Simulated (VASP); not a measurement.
Here is a VASP 6.6.1 calculation.

Contents of INCAR:

```
PREC     = Accurate       # precision mode
ENCUT    = 520            # plane-wave cutoff, eV
EDIFF    = 1E-6           # SCF threshold, eV
ISMEAR   = 0              # smearing method
SIGMA    = 0.005          # smearing width, eV
LREAL    = False          # projectors in reciprocal space
LASPH    = True           # aspherical terms in the spheres
NELM     = 100            # most SCF steps
ALGO     = Normal         # electronic algorithm
ISIF     = 2              # what is computed and relaxed
LWAVE    = False          # write WAVECAR
LCHARG   = False          # write CHGCAR
GGA      = PE             # functional
IBRION   = 2              # ionic algorithm
NSW      = 100            # ionic steps
EDIFFG   = -0.01          # ionic threshold
ISYM     = 0
```

KPOINTS

```
regular mesh
0
Gamma
  1 1 1
```

POSCAR

```
H4C
1.0
   15.0000000000      0.0000000000      0.0000000000
    0.0000000000     15.5000000000      0.0000000000
    0.0000000000      0.0000000000     16.0000000000
H C
4 1
Direct
    0.5017059536      0.4990634116      0.4322102960
    0.4332692421      0.4988705723      0.5238755595
    0.5335063326      0.4442486882      0.5209015848
    0.5334089368      0.5568478981      0.5248939725
    0.4981095349      0.5009694297      0.4981185873
```

Potentials or basis: VASP PAW PBE potentials, release 64 (H, C).

Command:

```sh
$ cat potpaw_PBE.64/H/POTCAR potpaw_PBE.64/C/POTCAR > POTCAR
$ mpirun -np 1 vasp_gam > vasp.out
```

(1) Predict the gap between the frontier levels.

(2) What does it give for the energy gained by relaxing?

## Answers

(1) 8.97 eV.

(2) 17.5 meV/atom.

Time and hardware: the PBE relaxation behind this (5 atoms in its input) took 51 min on one MPI rank of Intel Xeon 8259CL. The host was shared, so the time is rough.
